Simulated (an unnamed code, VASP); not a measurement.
HfMg3 in VASP and in the unnamed code

File INCAR:

```
ALGO = Fast
EDIFF = 1E-6
ENCUT = 520
GGA = PE
ISIF = 2
ISMEAR = 0
LASPH = T
LCHARG = F
LREAL = F
LWAVE = F
NBANDS = 16
NELM = 80
PREC = Accurate
SIGMA = 0.05
```

The input KPOINTS:

```
k-points
0
Gamma
  8 8 8
```

The input POSCAR:

```
HfMg3
1.0
    4.4351854621      0.0000000000      0.0000000000
    0.0000000000      4.4351854621      0.0000000000
    0.0000000000      0.0000000000      4.4351854621
Hf Mg
1 3
Direct
    0.0000000000      0.0000000000      0.0000000000
    0.0000000000      0.5000000000      0.5000000000
    0.5000000000      0.5000000000      0.0000000000
    0.5270563657      0.0000000000      0.5000000000
```

Input for the unnamed code:

```yaml
crystal:
  lattice:
    - [4.4351854621, 0.0, 0.0]
    - [0.0, 4.4351854621, 0.0]
    - [0.0, 0.0, 4.4351854621]
  atoms:
    - { symbol: Hf, position: [0.0, 0.0, 0.0] }
    - { symbol: Mg, position: [0.0, 0.5, 0.5] }
    - { symbol: Mg, position: [0.5, 0.5, 0.0] }
    - { symbol: Mg, position: [0.5270563657, 0.0, 0.5] }
basis:
  ecutwfc: 420
  ecutrho_ratio: 4
kpoints:
  mp_grid: { grid: [8, 8, 8] }
hamiltonian:
  xc: pbe
scf:
  occupations: { method: gaussian, width: 0.05 }
output:
  forces: true
  stress: true
  eigenvalues: true
```

Alike in both runs: task single point; functional PBE; k mesh 8 × 8 × 8; occupations gaussian, width 0.05 eV; no spin polarisation.

|  | VASP | unnamed code |
| --- | --- | --- |
| version | VASP 6.6.1 | unnamed code |
| potentials or method | VASP PAW PBE potentials, release 64 (Hf_pv, Mg), cutoff 520 eV | scalar-relativistic, plane waves, PAW |
| valence electrons in the cell | 16 | 56 |

```csv
,VASP,unnamed code,unnamed code less VASP
gap on the k mesh at the Fermi level (eV),none,none,-
pressure (GPa),0.0,0.1,+0.13
"traceless stress, the component that is largest in VASP (GPa)",0.06,0.06,0.000
rms of the force components (eV/Å),0.188,0.188,0.0000
```

Atom by atom the forces differ by 0.000 eV/Å (rms over components). A gap of «none» marks a metal or a gap that the smearing closes. The functional is the same, so the differences come from potentials, cutoffs and numerics. VASP's potentials hold 16 valence electrons a cell and the unnamed code's 56, so a difference there can come from the potentials and not from the codes.

Spin-orbit coupling is off throughout.

How long it took:

- unnamed code: 12 s of wall time on 2 threads of an Arm Neoverse V2, started by `dft run input.yaml --threads 2 --pin off --max-ram 2662MiB --backend cpu --events-out ev --progress --plain --runs-dir out`.

Each time is that of a single run on a host shared with other jobs, which can slow it. A time includes anything else that the run computed. The unnamed code was a development build. These times show the scale of the cost.
